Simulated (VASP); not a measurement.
Wanted: the native input for a VASP 6.6.1 run.

| Quantity | Value |
| --- | --- |
| Task | single point |
| Functional | PBE |
| Dispersion | D3(BJ) |
| Potentials or basis | VASP PAW PBE potentials, release 64 (Ga_d, N) |
| Cutoff | 520 eV |
| k mesh | 9 × 9 × 1 |
| Occupations | gaussian, width 0.05 eV |
| Spin | no spin polarisation |
| Dipole correction | yes |
| Further INCAR settings | ALGO = Normal; EDIFF = 1e-06; NBANDS = 26; NELMDL = -8 |

The structure of GaN lies in POSCAR:

```
GaN
1.0
    3.2065727982      0.0000000000      0.0000000000
   -1.6032863991      2.7769735023      0.0000000000
    0.0000000000      0.0000000000     17.5000000000
Ga N
2 2
Direct
    0.3333333333      0.6666666667      0.2571428571
    1.0000000000      1.0000000000      0.4914285714
    0.6666666667      0.3333333333      0.2571428571
    0.6666666667      1.3333333333      0.4914285714
```

This cell differs from its parent crystal: layers slid over each other.

The input as run:

INCAR

```
SYSTEM = GaN
PREC = Accurate
ENCUT = 520
EDIFF = 1E-6
ISMEAR = 0
SIGMA = 0.05
LREAL = .False.
LASPH = .True.
NELM = 120
ALGO = Normal
ISIF = 2
LWAVE = .False.
LCHARG = .True.
LDIPOL = .True.
IDIPOL = 3
DIPOL = 0.5 0.5 0.374
GGA = PE
IVDW = 12
LELF = .True.
LVHAR = .True.
LVACPOTAV = .True.
NBANDS = 26
GGA_COMPAT = .False.
NELMDL = -8
```

KPOINTS

```
Automatic mesh
0
Gamma
  9 9 1
  0 0 0
```

Potentials or basis: VASP PAW PBE potentials, release 64 (Ga_d, N).

The run is started by

```console
$ cat potpaw_PBE.64/Ga_d/POTCAR potpaw_PBE.64/N/POTCAR > POTCAR
$ mpirun -np 1 vasp_std > vasp.out
```

Results of the run:

- Largest force: 0.052 eV/Å
- Band gap on the k mesh: 1.75 eV (least direct gap 2.16 eV)
- Dispersion energy per atom: -0.118 eV

Caveat: the cell differs from its parent crystal (layers slid over each other).

Run time: 120 s on 1 thread of Intel Xeon 8259CL, on a shared host, peak memory 0.28 GiB.
